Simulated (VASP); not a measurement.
A run of VASP 6.6.1 is set up as follows.

Contents of INCAR:

```
SYSTEM = Si2Mo
ALGO = Normal ; DIPOL = 0.5 0.5 0.370
EDIFF = 1E-6 ; ENCUT = 400
GGA = PS ; GGA_COMPAT = .FALSE.
IDIPOL = 3 ; ISIF = 2
ISMEAR = 1 ; LASPH = .TRUE.
LCHARG = .FALSE. ; LDIPOL = .TRUE.
LREAL = .FALSE. ; LWAVE = .FALSE.
NBANDS = 31 ; NELM = 120
NELMDL = -8 ; PREC = Accurate
SIGMA = 0.1
```

KPOINTS

```
k-points
0
G
  10 10 1
  0 0 0
```

File POSCAR:

```
Si2Mo
1.0
    3.1917956153      0.0000000000      0.0000000000
    0.0000000000      3.1917956153      0.0000000000
    0.0000000000      0.0000000000     24.7743344361
Si Mo
4 2
Direct
    0.0000000000      0.0000000000      0.2421861227
    0.0000000000      1.0000000000      0.3428395639
    0.5000000000      0.5000000000      0.3953354162
    0.5000000000      0.5000000000      0.5040557929
    0.5000000000      0.5000000000      0.2894612888
    0.0000000000      0.0000000000      0.4467058626
```

Potentials or basis: VASP PAW PBE potentials, release 64 (Si, Mo_sv).

Run with:

```sh
$ cat potpaw_PBE.64/Si/POTCAR potpaw_PBE.64/Mo_sv/POTCAR > POTCAR
$ mpirun -np 1 vasp_std > vasp.out
```

Q: What does it give for the largest force?

A: 1.176 eV/Å.

Q: Predict the band gap on the k mesh.

A: Zero (bands 22 and 23 overlap by 0.64 eV).

Forces in eV/Å, atoms in the order of the input:
```
Si   0.000  0.000 -0.071
Si   0.000  0.000  0.176
Si   0.000  0.000  0.396
Si   0.000  0.000 -1.176
Mo   0.000  0.000  0.294
Mo   0.000  0.000  0.382
```

Caveat: the PAW data sets were made with another functional, which shifts forces and pressure a little.

The PBEsol single point behind this (6 atoms in its input) took 4.3 min of wall time on one MPI rank of Intel Xeon 8481C. The host was shared, so the time is rough.
